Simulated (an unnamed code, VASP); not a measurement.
## Na3Sb2Au3 in VASP and in the unnamed code

```xyz
8
Lattice="5.7963 0.0000 0.0000 -2.8981 5.0197 0.0000 -2.8981 1.6732 6.7084" Properties=species:S:1:pos:R:3 pbc="T T T"
Na    0.0000    3.3465    3.3542
Na   -2.8981    5.0197    1.6241
Na    2.8981    1.6732    5.0843
Au    2.8981    0.0000    0.0000
Au   -1.4491    2.5099    0.0000
Au    1.4491    2.5099    0.0000
Sb   -2.8981    5.0197    4.8763
Sb    2.8981    1.6732    1.8321
```

Alike in both runs: task single point; functional r2SCAN; k mesh 7 × 7 × 7; no spin polarisation.

```csv
,VASP,unnamed code
version,VASP 6.6.1,unnamed code
potentials or method,"VASP PAW PBE potentials, release 64 (Na_pv, Au, Sb)",PAW plane waves
plane-wave cutoff (eV),520,500
occupations,"fermi-dirac, width 0.1 eV",fermi-dirac
valence electrons in the cell,64,114
```

```csv
,VASP,unnamed code,unnamed code less VASP
pressure (GPa),9.9,9.9,0.00
rms of the force components (eV/Å),1.488,1.486,-0.0024
```

VASP's potentials were made for PBE, not for r2SCAN. VASP's potentials hold 64 valence electrons a cell and the unnamed code's 114, so a difference there can come from the potentials and not from the codes. The unnamed code's warnings: structure snapped to symmetry.

Spin-orbit coupling is off throughout.
